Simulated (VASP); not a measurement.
# ZrN (Fm-3m) in VASP: single point with LDA

Aim: the single point of ZrN with LDA.

All numbers are computed with VASP 6.6.1; they aren't measurements. Logs are shortened: lines on timing, memory, paths and dates and some standing lists are left out, and cuts for length are marked.

**1. The cell of the first run**

Symmetry: Fm-3m, No. 225, cubic system. Conventional cell: a = 4.600 Å, b = 4.600 Å, c = 4.600 Å, α = 90.00°, β = 90.00°, γ = 90.00°. Within 3.0 Å of Zr (site symmetry m-3m) lie 6 N at 2.30 Å. N (site symmetry m-3m) has 6 Zr at 2.30 Å within 3.0 Å.

**2. Single point, LDA**

Contents of POSCAR:

```
ZrN
1.0
    0.0000000000      2.3000000000      2.3000000000
    2.3000000000      0.0000000000      2.3000000000
    2.3000000000      2.3000000000      0.0000000000
Zr N
1 1
Direct
    0.5000000000      0.5000000000      0.5000000000
    0.0000000000      0.0000000000      0.0000000000
```

Contents of INCAR.step1:

```
SYSTEM = ZrN
ALGO = Normal ; EDIFF = 1E-6
ENCUT = 520 ; GGA = CA
GGA_COMPAT = .FALSE. ; ISIF = 2
ISMEAR = -1 ; LASPH = .TRUE.
LCHARG = .TRUE. ; LMAXMIX = 4
LORBIT = 11 ; LREAL = .FALSE.
LWAVE = .FALSE. ; NBANDS = 16
NEDOS = 2001 ; NELM = 120
PREC = Accurate ; SIGMA = 0.1
```

Contents of KPOINTS.step1:

```
k-points
0
G
  10 10 10
  0 0 0
```

Contents of INCAR.step2:

```
SYSTEM = ZrN
ALGO = Normal ; EDIFF = 1E-6
ENCUT = 520 ; GGA = CA
GGA_COMPAT = .FALSE. ; ICHARG = 11
ISIF = 2 ; ISMEAR = -5
LASPH = .TRUE. ; LCHARG = .FALSE.
LMAXMIX = 4 ; LORBIT = 10
LREAL = .FALSE. ; LWAVE = .FALSE.
NBANDS = 16 ; NEDOS = 2001
NELM = 120 ; PREC = Accurate
SIGMA = 0.1
```

Contents of KPOINTS.step2:

```
k-points
0
G
  15 15 15
  0 0 0
```

Potentials or basis: VASP PAW LDA potentials, release 64 (Zr_sv, N).

Launch:

```sh
$ cat potpaw_LDA.64/Zr_sv/POTCAR potpaw_LDA.64/N/POTCAR > POTCAR
$ cp INCAR.step1 INCAR
$ cp KPOINTS.step1 KPOINTS
$ mpirun -np 1 vasp_std > vasp.out
$ cp INCAR.step2 INCAR
$ cp KPOINTS.step2 KPOINTS
$ mpirun -np 1 vasp_std > vasp.out
```

OUTCAR:

```text
SYSTEM = ZrN
   EDIFF = 1E-6
   ENCUT = 520
   GGA = CA
   ICHARG = 11
   ISIF = 2
   ISMEAR = -5
   LASPH = .TRUE.
   LORBIT = 10
   LREAL = .FALSE.
   NELM = 120
   PREC = Accurate

 ion  position               nearest neighbor table
   1  0.500  0.500  0.500-   2 2.30   2 2.30   2 2.30   2 2.30   2 2.30   2 2.30
   2  0.000  0.000  0.000-   1 2.30   1 2.30   1 2.30   1 2.30   1 2.30   1 2.30

  LATTYP: Found a face centered cubic cell.
 ALAT       =     4.6000000000

  Lattice vectors:

 A1 = (   0.0000000000,   2.3000000000,   2.3000000000)
 A2 = (   2.3000000000,   0.0000000000,   2.3000000000)
 A3 = (   2.3000000000,   2.3000000000,   0.0000000000)

Analysis of symmetry for initial positions (statically):
=====================================================================
 Subroutine PRICEL returns:
 Original cell was already a primitive cell.

 Routine SETGRP: Setting up the symmetry group for a
 face centered cubic supercell.

 Subroutine GETGRP returns: Found 48 space group operations
 (whereof 48 operations were pure point group operations)
 out of a pool of 48 trial point group operations.

The static configuration has the point symmetry O_h .

Analysis of symmetry for dynamics (positions and initial velocities):
=====================================================================
 Subroutine PRICEL returns:
 Original cell was already a primitive cell.

 Routine SETGRP: Setting up the symmetry group for a
 face centered cubic supercell.

 Subroutine GETGRP returns: Found 48 space group operations
 (whereof 48 operations were pure point group operations)
 out of a pool of 48 trial point group operations.

The dynamic configuration has the point symmetry O_h .

 Subroutine INISYM returns: Found 48 space group operations
 (whereof 48 operations are pure point group operations),
 and found     1 'primitive' translations

----------------------------------------------------------------------------------------

                                     Primitive cell

  volume of cell :      24.3340

  direct lattice vectors                    reciprocal lattice vectors
     0.000000000  2.300000000  2.300000000    -0.217391304  0.217391304  0.217391304
     2.300000000  0.000000000  2.300000000     0.217391304 -0.217391304  0.217391304
     2.300000000  2.300000000  0.000000000     0.217391304  0.217391304 -0.217391304

  length of vectors
     3.252691193  3.252691193  3.252691193     0.376532784  0.376532784  0.376532784
[... 83 lines left out ...]
   EDIFF  = 0.1E-05   stopping-criterion for ELM
   LREAL  =      F    real-space projection
   EDIFFG = 0.1E-04   stopping-criterion for IOM
   NSW    =      0    number of steps for IOM
   IBRION =     -1    ionic relax: 0-MD 1-quasi-New 2-CG
   NFREE  =      0    steps in history (QN), initial steepest desc. (CG)
   ISIF   =      2    stress and relaxation
   ISYM   =      2    0-nonsym 1-usesym 2-fastsym
   POTIM  = 0.5000    time-step for ionic-motion
   TEBEG  =    0.0;   TEEND  =   0.0 temperature during run
   PSTRESS=    0.0 pullay stress
   NELECT =      17.0000    total number of electrons
   NUPDOWN=      -1.0000    fix difference up-down
   EMIN   =  10.00;   EMAX   =-10.00  energy-range for DOS
   EFERMI =   0.00;   METHOD = LEGACY
   ISMEAR =    -5;   SIGMA  =   0.10  broadening in eV -4-tet -1-fermi 0-gaus
   EFERMI_NEDOS =   21; number of points for ismear=-14 and -15
   IALGO  =     38    algorithm
   IMIX   =      4    mixing-type and parameters
     AMIX     =   0.40;   BMIX     =  1.00
     AMIX_MAG =   1.60;   BMIX_MAG =  1.00
  volume/ion in A,a.u.               =      12.17        82.11
  Fermi-wavevector in a.u.,A,eV,Ry     =   1.452624  2.745062 28.709889  2.110117
  Thomas-Fermi vector in A             =   2.569985
   LORBIT       =     10    0 simple, 1 ext, 2 COOP (PROOUT), +10 PAW based schemes
   GGA     = CA    functional components
   LHFCALC =     F    Hartree Fock is set to
   AEXX    =    0.0000 exact exchange contribution
   IVDW    =     0    specifies the selected vdW correction
   LEPSILON=     F    determine dielectric tensor
   LRPA    =     F    only Hartree local field effects (RPA)
 non-spin polarized calculation
 Fermi weights with tetrahedron method with Bloechl corrections
  energy-cutoff  :      520.00
  volume of cell :       24.33
 maximum number of plane-waves:       667

 number of electron      16.9999999 magnetization

 Free energy of the ion-electron system (eV)
  ---------------------------------------------------
  ext. energy  EPLUGINS =         0.00000000
  ---------------------------------------------------
  free energy    TOTEN  =       -22.37651113 eV

  energy without entropy =      -22.37651113  energy(sigma->0) =      -22.37651113

 E-fermi :  11.6271     XC(G=0): -12.7296

 val. band max:       11.6253610470   @ k =  -0.1333   0.0667   0.0000
 cond. band min:      11.5944121550   @ k =   0.2667   0.0667   0.0000
 fundamental gap:     -0.0309488920
 Fermi energy:        11.6271118820

 k-point     1 :       0.0000    0.0000    0.0000
  band No.  band energies     occupation
      1     -37.6851      2.00000
      2     -15.4615      2.00000
      3     -15.4615      2.00000
      4     -15.4615      2.00000
      5      -4.3841      2.00000
      6       8.9853      2.00000
[... 433 lines left out ...]
      3     -15.5494      2.00000
      4     -15.5378      2.00000
      5      -3.7398      2.00000
      6       6.3900      2.00000
[... 8 lines left out ...]
     15      23.1223      0.00000
     16      29.3010      0.00000

 [... further k-points ...]
[... 5 lines left out ...]
  --------------------------------------------------------------------------------------
  -------------------------------------------------------------------------------------
  Total       -1.8309934     -1.8309934     -1.8309934      0.0000000     -0.0000000      0.0000000
  in kB     -120.5546217   -120.5546217   -120.5546217      0.0000000     -0.0000000      0.0000000
  external PRESSURE =    -120.5546217 kB  Pullay stress =       0.0000000 kB

 VOLUME and BASIS-vectors are now :
 -----------------------------------------------------------------------------
  energy-cutoff  :      520.00
  volume of cell :       24.33
      direct lattice vectors                 reciprocal lattice vectors
     0.000000000  2.300000000  2.300000000    -0.217391304  0.217391304  0.217391304
     2.300000000  0.000000000  2.300000000     0.217391304 -0.217391304  0.217391304
     2.300000000  2.300000000  0.000000000     0.217391304  0.217391304 -0.217391304

 POSITION                                       TOTAL-FORCE (eV/Angst)
 -----------------------------------------------------------------------------------
      2.30000      2.30000      2.30000         0.000000      0.000000      0.000000
      0.00000      0.00000      0.00000        -0.000000     -0.000000     -0.000000
 -----------------------------------------------------------------------------------
    total drift:                                0.000000     -0.000000      0.000000

  FREE ENERGIE OF THE ION-ELECTRON SYSTEM (eV)
  ---------------------------------------------------
  free  energy   TOTEN  =       -22.3765111279 eV

  energy  without entropy=      -22.3765111279  energy(sigma->0) =      -22.37651113

 total charge

# of ion       s       p       d       tot
------------------------------------------
    1        2.162   6.029   1.675   9.865
    2        1.227   2.442   0.000   3.669
--------------------------------------------------
tot          3.389   8.471   1.675  13.534
```

OUTCAR.step1:

```text
SYSTEM = ZrN
   EDIFF = 1E-6
   ENCUT = 520
   GGA = CA
   ISIF = 2
   ISMEAR = -1
   LASPH = .TRUE.
   LORBIT = 11
[... 679 lines left out ...]
    total drift:                                0.000000     -0.000000      0.000000

  FREE ENERGIE OF THE ION-ELECTRON SYSTEM (eV)
  ---------------------------------------------------
  free  energy   TOTEN  =       -22.3853433643 eV

  energy  without entropy=      -22.3620342922  energy(sigma->0) =      -22.37368883

 total charge

# of ion       s       p       d       tot
------------------------------------------
    1        2.161   6.029   1.678   9.868
    2        1.227   2.440   0.000   3.667
--------------------------------------------------
tot          3.388   8.468   1.678  13.535
```

It took 12 s on 1 thread of Intel Xeon 6975P-C (Granite Rapids), shared host; peak memory 0.15 GiB.

Results:

- Valence electrons inside the program's atomic spheres: Zr 9.87; N 3.67

Levels at points of the mesh, in eV from the Fermi level:
```
           k point  band 5  band 6  band 7  band 8  band 9  band 10  band 11  band 12  band 13  band 14
(0.00, 0.00, 0.00)  -16.01   -2.64   -2.64   -2.64   -0.45    -0.45    -0.45     1.51     1.51     2.87
```
